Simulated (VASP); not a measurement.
A run of VASP 6.6.1:

INCAR

```
SYSTEM = Pd
PREC     = Accurate       ! precision mode
ENCUT    = 520            ! plane-wave cutoff, eV
EDIFF    = 1E-6           ! SCF threshold, eV
ISMEAR   = -1             ! smearing method
SIGMA    = 0.1            ! smearing width, eV
LREAL    = .FALSE.        ! projectors in reciprocal space
LASPH    = .TRUE.         ! aspherical terms in the spheres
NELM     = 60             ! most SCF steps
ALGO     = Normal         ! electronic algorithm
ISIF     = 2              ! what is computed and relaxed
LWAVE    = .FALSE.        ! write WAVECAR
LCHARG   = .TRUE.         ! write CHGCAR
GGA      = B5             ! functional
ALDAX    = 1.0          
AGGAX    = 1.0          
AGGAC    = 1.0          
ALDAC    = 0.0          
LELF     = .TRUE.         ! ELF
LVHAR    = .TRUE.       
NBANDS   = 22             ! bands
```

KPOINTS

```
Automatic mesh
0
G
  9 9 13
  0 0 0
```

POSCAR

```
Pd
1.0
    4.6049290045      0.0000000000      0.0000000000
   -2.3024645023      3.9879855005      0.0000000000
    0.0000000000      0.0000000000      2.7336891822
Pd
3
Direct
    0.0000000000      1.0000000000      1.0000000000
    0.3333333333      0.6666666667      0.5000000000
    0.6666666667      0.3333333333      0.5000000000
```

Potentials or basis: VASP PAW PBE potentials, release 64 (Pd).

Command:

```console
$ cat potpaw_PBE.64/Pd/POTCAR > POTCAR
$ mpirun -np 1 vasp_std > vasp.out
```

Hardware: 1 thread of Intel Xeon 8259CL, on a shared host.

Question: Estimate the wall time of this run.

Answer: Wall time 2.1 min on 1 thread of Intel Xeon 8259CL (shared host), peak memory 0.21 GiB. Counts: scf iterations 13, k points 84.
